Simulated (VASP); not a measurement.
## Mg2SO: single point with PBE

Mg2SO:

```
O S Mg
1.0
     1.79712    1.03757    6.02967
    -1.79712    1.03757    6.02967
     0.00000   -2.07514    6.02967
O S Mg
1 1 2
Direct
  0.00111 0.00111 0.00111
  0.50261 0.50261 0.50261
  0.63672 0.63672 0.63672
  0.10956 0.10956 0.10956
```

- Program: VASP 6.6.1
- Task: single point
- Functional: PBE
- Potentials or basis: VASP PAW PBE potentials, release 64 (O, S, Mg)
- Cutoff: 600 eV
- k mesh: 4 × 4 × 4
- Occupations: gaussian, width 0.01 eV
- Spin: no spin polarisation

```json
{
  "Pressure": "1.7 GPa",
  "Largest force": "0.121 eV/Å",
  "Band gap on the k mesh": "1.29 eV, direct"
}
```

Forces on the atoms (eV/Å):
```
O    0.000  0.000 -0.121
S    0.000  0.000  0.076
Mg   0.000  0.000  0.006
Mg   0.000  0.000  0.039
```

Stress tensor (GPa, compression positive):
```
1.63 0.00 0.00
0.00 1.63 0.00
0.00 0.00 1.86
```

Levels at points of the mesh, in eV from the valence-band top:
```
           k point  band 4  band 5  band 6  band 7  band 8  band 9  band 10  band 11  band 12  band 13
(0.00, 0.00, 0.00)   -2.28   -2.28   -1.52    0.00    0.00    1.29     6.16     7.60     8.62     8.62
(0.50, 0.00, 0.00)   -3.69   -2.77   -2.57   -2.25   -0.84    4.03     5.35     6.37     6.67     8.46
(0.50, 0.50, 0.00)   -3.92   -2.60   -2.37   -1.54   -0.77    3.05     5.18     6.24     6.87     8.69
(0.50, 0.50, 0.50)   -3.14   -2.27   -2.27   -0.01   -0.01    3.13     5.00     6.61     8.81     8.81
```

Run time: 30 s on 1 thread of Intel(R) Xeon(R) 6975P-C (Granite Rapids) (shared host), peak memory 0.37 GiB.

Caveat: the k points lie up to 0.51 Å⁻¹ apart. A hybrid or GW would open this gap; PBE tends to underestimate it.
